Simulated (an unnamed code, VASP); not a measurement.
Two plane-wave programs on Bi

```
Bi
1.0
     2.26670    1.30868    3.87539
    -2.26670    1.30868    3.87539
     0.00000   -2.61736    3.87539
Bi
2
Direct
  0.23788 0.23788 0.23788
  0.76212 0.76212 0.76212
```

Alike in both runs: functional PBE; dispersion D3(BJ); k mesh 12 × 12 × 12; occupations fermi-dirac, width 0.15 eV; no spin polarisation.

The unnamed code relaxed the structure, and its values are those at the end. VASP's run is a single point on that final structure, the one shown.

```csv
,VASP,unnamed code
version,VASP 6.6.1,unnamed code
potentials or method,"VASP PAW PBE potentials, release 64 (Bi_d)","scalar-relativistic, plane waves, PAW"
plane-wave cutoff (eV),520,600
valence electrons in the cell,30,30
```

The unnamed code gave:

```
gap on the k mesh at the Fermi level (eV) : none
pressure (GPa)                            : 0.0
rms of the force components (eV/Å)        : 0.000
```

What did VASP give for the same quantities?

gap on the k mesh at the Fermi level (eV): none; pressure (GPa): -0.1; rms of the force components (eV/Å): 0.004.

A gap of «none» marks a metal or a gap that the smearing closes.

Neither program's run includes spin-orbit coupling.

Time and hardware:

- unnamed code: 66 s of wall time on 2 threads of a virtual AMD Turin (Zen 5), started by `dft run input.yaml --threads 2 --pin off --max-ram 5120MiB --backend cpu --events-out ev --progress --plain --runs-dir out`.

Each time is that of a single run on a shared host, so it is rough. The unnamed code's time covers its whole relaxation, of 6 steps. The unnamed code was a development build.
